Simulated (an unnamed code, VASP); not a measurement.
## One calculation of GaN, two programs

```
Ga N
1.0
     0.28218    2.39851    2.39851
     2.39851    0.28218    2.39851
     2.39851    2.39851    0.28218
Ga N
1 1
Direct
  0.00000 0.00000 0.00000
  0.75000 0.75000 0.75000
```

Alike in both runs: task single point; functional r2SCAN; k mesh 12 × 12 × 12; occupations gaussian, width 0.05 eV; no spin polarisation.

|  | VASP | unnamed code |
| --- | --- | --- |
| version | VASP 6.6.1 | unnamed code |
| potentials or method | VASP PAW PBE potentials, release 64 (Ga_d, N), cutoff 520 eV | scalar-relativistic, plane waves, PAW |
| valence electrons in the cell | 18 | 18 |

```csv
,VASP,unnamed code,unnamed code less VASP
gap on the k mesh at the Fermi level (eV),0.85,0.87,+0.019
least direct gap on the mesh (eV),0.85,0.87,+0.019
pressure (GPa),9.8,8.5,-1.23
"traceless stress, the component that is largest in VASP (GPa)",-21.09,-20.73,+0.364
rms of the force components (eV/Å),0.387,0.341,-0.0460
```

VASP's potentials were made for PBE, not for r2SCAN. Atom by atom the forces differ by 0.046 eV/Å (rms over components). The functional is the same, so the differences come from potentials, cutoffs and numerics.

Run times:

|  | VASP | unnamed code |
| --- | --- | --- |
| wall time | not given | 25 s |
| run on | 1 core | 1 thread |
| processor | Intel Xeon Platinum 8488C (Sapphire Rapids) | Intel Xeon Platinum 8259CL (Skylake/Cascade Lake) |
| launch command | `mpirun -np 1 vasp_std > vasp.out` | `dft run input.yaml --threads 1 --pin off --max-ram 2560MiB --backend cpu --events-out ev --progress --plain --runs-dir out` |

Each time is that of a single run on a host shared with other jobs, which can slow it. A run may also have computed things that aren't shown. The unnamed code was a development build. These times show the scale of the cost.
